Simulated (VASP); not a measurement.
# Fe (Im-3m) in VASP: a series of runs

Fe is run at these levels: PBE; tasks: single point.

All numbers are computed with VASP 6.6.1; they aren't measurements. Logs are shortened: lines on timing, memory, paths and dates and some standing lists are left out, and cuts for length are marked.

### Step 1. The cell of the first run

The structure is cubic, space group Im-3m (No. 229). Conventional cell: a = 2.776 Å, b = 2.776 Å, c = 2.776 Å, α = 90.00°, β = 90.00°, γ = 90.00°. Within 3.2 Å of Fe (site symmetry m-3m) lie 14 Fe at 2.40 to 2.78 Å.

### Step 2. Single point, PBE (volume scaled by 1.020)

Contents of INCAR:

```
ALGO = Fast ; EDIFF = 1E-6
ENCUT = 520 ; GGA = PE
ISIF = 2 ; ISMEAR = 0
LASPH = T ; LCHARG = F
LREAL = F ; LWAVE = F
NBANDS = 10 ; NELM = 80
PREC = Accurate ; SIGMA = 0.05
```

Contents of KPOINTS:

```
k-points
0
Gamma
  22 22 22
```

Contents of POSCAR:

```
Fe
1.0
   -1.3880890628      1.3880890628      1.3880890628
    1.3880890628     -1.3880890628      1.3880890628
    1.3880890628      1.3880890628     -1.3880890628
Fe
1
Direct
    0.0000000000      0.0000000000      0.0000000000
```

Potentials or basis: VASP PAW PBE potentials, release 64 (Fe).

On the command line:

```sh
> cat potpaw_PBE.64/Fe/POTCAR > POTCAR
> mpirun -np 1 vasp_std > vasp.out
```

OUTCAR:

```text
EDIFF = 1E-6
   ENCUT = 520
   GGA = PE
   ISIF = 2
   ISMEAR = 0
   LASPH = T
   LREAL = F
   NELM = 80
   PREC = Accurate

 ion  position               nearest neighbor table
   1  0.000  0.000  0.000-

  LATTYP: Found a body centered cubic cell.
 ALAT       =     2.7761781256

  Lattice vectors:

 A1 = (  -1.3880890628,   1.3880890628,   1.3880890628)
 A2 = (   1.3880890628,  -1.3880890628,   1.3880890628)
 A3 = (   1.3880890628,   1.3880890628,  -1.3880890628)

Analysis of symmetry for initial positions (statically):
=====================================================================
 Subroutine PRICEL returns:
 Original cell was already a primitive cell.

 Routine SETGRP: Setting up the symmetry group for a
 body centered cubic supercell.

 Subroutine GETGRP returns: Found 48 space group operations
 (whereof 48 operations were pure point group operations)
 out of a pool of 48 trial point group operations.

The static configuration has the point symmetry O_h .

Analysis of symmetry for dynamics (positions and initial velocities):
=====================================================================
 Subroutine PRICEL returns:
 Original cell was already a primitive cell.

 Routine SETGRP: Setting up the symmetry group for a
 body centered cubic supercell.

 Subroutine GETGRP returns: Found 48 space group operations
 (whereof 48 operations were pure point group operations)
 out of a pool of 48 trial point group operations.

The dynamic configuration has the point symmetry O_h .

 Subroutine INISYM returns: Found 48 space group operations
 (whereof 48 operations are pure point group operations),
 and found     1 'primitive' translations

----------------------------------------------------------------------------------------

                                     Primitive cell

  volume of cell :      10.6982

  direct lattice vectors                    reciprocal lattice vectors
    -1.388089063  1.388089063  1.388089063     0.000000000  0.360207434  0.360207434
     1.388089063 -1.388089063  1.388089063     0.360207434  0.000000000  0.360207434
     1.388089063  1.388089063 -1.388089063     0.360207434  0.360207434  0.000000000

  length of vectors
     2.404240782  2.404240782  2.404240782     0.509410239  0.509410239  0.509410239

  position of ions in fractional coordinates (direct lattice)
     0.000000000  0.000000000  0.000000000

  ion indices of the primitive-cell ions
   primitive index   ion index
                 1           1

----------------------------------------------------------------------------------------

 KPOINTS: k-points

Automatic generation of k-mesh.
 Grid dimensions read from file:
 generate k-points for:   22   22   22

 Generating k-lattice:

  Cartesian coordinates                     Fractional coordinates (reciprocal lattice)
     0.000000000  0.016373065  0.016373065     0.045454545  0.000000000  0.000000000
     0.016373065  0.000000000  0.016373065     0.000000000  0.045454545  0.000000000
     0.016373065  0.016373065  0.000000000     0.000000000  0.000000000  0.045454545

  Length of vectors
     0.023155011  0.023155011  0.023155011

  Shift w.r.t. Gamma in fractional coordinates (k-lattice)
     0.000000000  0.000000000  0.000000000

 Subroutine IBZKPT returns following result:
 ===========================================

 Found    328 irreducible k-points:

 Following reciprocal coordinates:
            Coordinates               Weight
  0.000000  0.000000  0.000000      1.000000
  0.045455  0.000000  0.000000     12.000000
  0.090909  0.000000  0.000000     12.000000
  0.136364  0.000000  0.000000     12.000000
  0.181818  0.000000  0.000000     12.000000
  0.227273  0.000000  0.000000     12.000000
[... 16 lines left out ...]
  0.090909  0.090909  0.000000     24.000000
  0.136364  0.090909  0.000000     48.000000
 [... further k-points ...]
   k-points           NKPTS =    328   k-points in BZ     NKDIM =    328   number of bands    NBANDS=     10
   number of dos      NEDOS =    301   number of ions     NIONS =      1
   total plane-waves  NPLWV =   5832
   dimension x,y,z NGX =    18 NGY =   18 NGZ =   18
   dimension x,y,z NGXF=    36 NGYF=   36 NGZF=   36
   ions per type =               1
   NGX,Y,Z   is equivalent  to a cutoff of  12.45, 12.45, 12.45 a.u.
   NGXF,Y,Z  is equivalent  to a cutoff of  24.89, 24.89, 24.89 a.u.
 SYSTEM =  unknown system
   PREC   = accura    normal or accurate (medium, high low for compatibility)
   ISTART =      0    job   : 0-new  1-cont  2-samecut
   ICHARG =      2    charge: 1-file 2-atom 10-const
   ISPIN  =      1    spin polarized calculation?
   LNONCOLLINEAR =      F non collinear calculations
   LSORBIT =      F    spin-orbit coupling
   LASPH  =      T    aspherical Exc in radial PAW
   ENCUT  =  520.0 eV  38.22 Ry    6.18 a.u.   4.47  4.47  4.47*2*pi/ulx,y,z
   NELM   =     80;   NELMIN=  2; NELMDL= -5     # of ELM steps
   EDIFF  = 0.1E-05   stopping-criterion for ELM
   LREAL  =      F    real-space projection
   EDIFFG = 0.1E-04   stopping-criterion for IOM
   NSW    =      0    number of steps for IOM
   IBRION =     -1    ionic relax: 0-MD 1-quasi-New 2-CG
   NFREE  =      0    steps in history (QN), initial steepest desc. (CG)
   ISIF   =      2    stress and relaxation
   ISYM   =      2    0-nonsym 1-usesym 2-fastsym
   POTIM  = 0.5000    time-step for ionic-motion
   TEBEG  =    0.0;   TEEND  =   0.0 temperature during run
   PSTRESS=    0.0 pullay stress
   NELECT =       8.0000    total number of electrons
   NUPDOWN=      -1.0000    fix difference up-down
   EMIN   =  10.00;   EMAX   =-10.00  energy-range for DOS
   EFERMI =   0.00;   METHOD = LEGACY
   ISMEAR =     0;   SIGMA  =   0.05  broadening in eV -4-tet -1-fermi 0-gaus
   EFERMI_NEDOS =   21; number of points for ismear=-14 and -15
   IALGO  =     68    algorithm
   IMIX   =      4    mixing-type and parameters
     AMIX     =   0.40;   BMIX     =  1.00
     AMIX_MAG =   1.60;   BMIX_MAG =  1.00
  volume/ion in A,a.u.               =      10.70        72.20
  Fermi-wavevector in a.u.,A,eV,Ry     =   1.485938  2.808017 30.041843  2.208013
  Thomas-Fermi vector in A             =   2.599287
   LORBIT       =      0    0 simple, 1 ext, 2 COOP (PROOUT), +10 PAW based schemes
   GGA     = PE    functional components
   LHFCALC =     F    Hartree Fock is set to
   AEXX    =    0.0000 exact exchange contribution
   IVDW    =     0    specifies the selected vdW correction
   LEPSILON=     F    determine dielectric tensor
   LRPA    =     F    only Hartree local field effects (RPA)
 non-spin polarized calculation
 RMM-DIIS sequential band-by-band and
 Gauss-broadening in eV      SIGMA  =   0.05
  energy-cutoff  :      520.00
  volume of cell :       10.70
 maximum number of plane-waves:       321
 NGX is ok and might be reduce to    18
   NGX =  9   NGY =  9   NGZ =  9

 number of electron       8.0000000 magnetization

 Free energy of the ion-electron system (eV)
  ---------------------------------------------------
  ext. energy  EPLUGINS =         0.00000000
  ---------------------------------------------------
  free energy    TOTEN  =        -7.76219874 eV

  energy without entropy =       -7.75801736  energy(sigma->0) =       -7.76010805

 E-fermi :   6.5174     XC(G=0): -13.5047

 val. band max:        6.5171402462   @ k =   0.3636   0.0909   0.0909
 cond. band min:       6.5207298046   @ k =  -0.1818   0.3182   0.0455
 fundamental gap:      0.0035895584
 Fermi energy:         6.5174462171

 k-point     1 :       0.0000    0.0000    0.0000
  band No.  band energies     occupation
      1      -2.2605      2.00000
      2       4.7703      2.00000
      3       4.7703      2.00000
      4       4.7703      2.00000
      5       6.4646      1.86535
      6       6.4646      1.86534
      7      31.9768      0.00000
      8      31.9768      0.00000
      9      31.9768      0.00000
     10      37.6197      0.00000

 k-point     2 :       0.0455    0.0000    0.0000
  band No.  band energies     occupation
      1      -2.1703      2.00000
      2       4.7425      2.00000
      3       4.7674      2.00000
      4       4.8221      2.00000
      5       6.4348      1.98053
      6       6.4667      1.84851
      7      31.4384      0.00000
      8      31.8716      0.00000
      9      31.9406      0.00000
     10      37.2877      0.00000

 k-point     3 :       0.0909    0.0000    0.0000
  band No.  band energies     occupation
      1      -1.9031      2.00000
      2       4.6620      2.00000
      3       4.7537      2.00000
      4       4.9753      2.00000
      5       6.3578      1.99999
      6       6.4737      1.78400
      7      30.1017      0.00000
      8      31.4996      0.00000
      9      31.8432      0.00000
     10      36.8394      0.00000

 k-point     4 :       0.1364    0.0000    0.0000
  band No.  band energies     occupation
      1      -1.4709      2.00000
      2       4.5370      2.00000
      3       4.7167      2.00000
      4       5.2222      2.00000
      5       6.2665      2.00000
      6       6.4865      1.61866
      7      28.3331      0.00000
      8      30.8033      0.00000
      9      31.7097      0.00000
     10      35.8596      0.00000
[... 222 lines left out ...]
 k-point    22 :       0.4545    0.0455    0.0000
  band No.  band energies     occupation
      1       1.7745      2.00000
      2       3.5234      2.00000
      3       6.2978      2.00000
      4       6.4467      1.95447
      5       7.0346      0.00000
      6       8.1397      0.00000
      7      15.0131      0.00000
      8      25.0754      0.00000
      9      27.5121      0.00000
     10      31.4755      0.00000

 k-point    23 :       0.0909    0.0909    0.0000
  band No.  band energies     occupation
      1      -1.2179      2.00000
      2       4.5247      2.00000
      3       4.6007      2.00000
      4       5.4020      2.00000
      5       6.1960      2.00000
      6       6.5214      0.91121
      7      27.9751      0.00000
      8      29.2238      0.00000
      9      32.4065      0.00000
     10      34.1596      0.00000

 k-point    24 :       0.1364    0.0909    0.0000
  band No.  band energies     occupation
      1      -0.6543      2.00000
      2       4.3833      2.00000
      3       4.5021      2.00000
      4       5.7484      2.00000
      5       6.1240      2.00000
      6       6.5631      0.19676
      7      26.3130      0.00000
      8      28.0487      0.00000
      9      32.3522      0.00000
     10      32.8173      0.00000

 [... further k-points ...]
[... 5 lines left out ...]
  --------------------------------------------------------------------------------------
  -------------------------------------------------------------------------------------
  Total       -0.3656009     -0.3656009     -0.3656009      0.0000000      0.0000000      0.0000000
  in kB      -54.7527419    -54.7527419    -54.7527419      0.0000000      0.0000000      0.0000000
  external PRESSURE =     -54.7527419 kB  Pullay stress =       0.0000000 kB

 VOLUME and BASIS-vectors are now :
 -----------------------------------------------------------------------------
  energy-cutoff  :      520.00
  volume of cell :       10.70
      direct lattice vectors                 reciprocal lattice vectors
    -1.388089063  1.388089063  1.388089063     0.000000000  0.360207434  0.360207434
     1.388089063 -1.388089063  1.388089063     0.360207434  0.000000000  0.360207434
     1.388089063  1.388089063 -1.388089063     0.360207434  0.360207434  0.000000000

 POSITION                                       TOTAL-FORCE (eV/Angst)
 -----------------------------------------------------------------------------------
      0.00000      0.00000      0.00000         0.000000      0.000000      0.000000
 -----------------------------------------------------------------------------------
    total drift:                                0.000000     -0.000000      0.000000

  FREE ENERGIE OF THE ION-ELECTRON SYSTEM (eV)
  ---------------------------------------------------
  free  energy   TOTEN  =        -7.7621987376 eV

  energy  without entropy=       -7.7580173589  energy(sigma->0) =       -7.76010805
```

It took 26 s on 1 thread of AMD EPYC 7R13 (Zen 3), shared host; peak memory 0.12 GiB.

What came out:

| Item | Value |
| --- | --- |
| Free energy | -7.7622 eV |
| Pressure | -5.5 GPa |
| Band gap on the k mesh | zero (band 4 reaches 7.51 eV, above the bottom of band 5 at 5.47 eV) |

Caveat: the cell differs from its parent crystal (volume scaled by 1.020); the run has no spin polarisation. Spin polarisation is off, so any magnetic state and its effect on volume and gap are missing.

### Step 3. Single point, PBE

This run uses another cell than the first one, of 10.82 Å³/atom, 1.011 times its volume.

Contents of INCAR:

```
PREC = Accurate
ENCUT = 520
EDIFF = 1E-6
ISMEAR = 0
SIGMA = 0.05
LREAL = False
LASPH = True
NELM = 100
ALGO = Normal
ISIF = 2
LWAVE = False
LCHARG = False
GGA = PE
NBANDS = 10
```

Contents of KPOINTS:

```
regular mesh
0
Gamma
  22 22 22
```

Contents of POSCAR:

```
Fe
1.0
   -1.3932011820      1.3932011820      1.3932011820
    1.3932011820     -1.3932011820      1.3932011820
    1.3932011820      1.3932011820     -1.3932011820
Fe
1
Direct
    0.0000000000      0.0000000000      0.0000000000
```

Potentials or basis: VASP PAW PBE potentials, release 64 (Fe).

On the command line:

```sh
> cat potpaw_PBE.64/Fe/POTCAR > POTCAR
> mpirun -np 1 vasp_std > vasp.out
```

It took 22 s on 1 thread of AMD EPYC 7R13 (Zen 3), shared host; peak memory 0.12 GiB.

Results (log left out):

| Quantity | Value |
| --- | --- |
| Free energy | -7.7571 eV |
| Pressure | -8.2 GPa |
| Band gap on the k mesh | zero (band 4 reaches 7.38 eV, above the bottom of band 5 at 5.36 eV) |

Levels at points of the mesh, in eV from the Fermi level:
```
           k point  band 2  band 3  band 4  band 5  band 6  band 7
(0.00, 0.00, 0.00)   -1.72   -1.72   -1.72   -0.05   -0.05   25.35
(0.50, 0.00, 0.00)   -2.96   -0.07    0.18    0.49    1.28    8.26
(0.50, 0.50, 0.50)   -4.46    0.98    0.98    0.98   10.35   10.35
```

Caveat: the run has no spin polarisation.

(Part 1 of 2 ends here.)
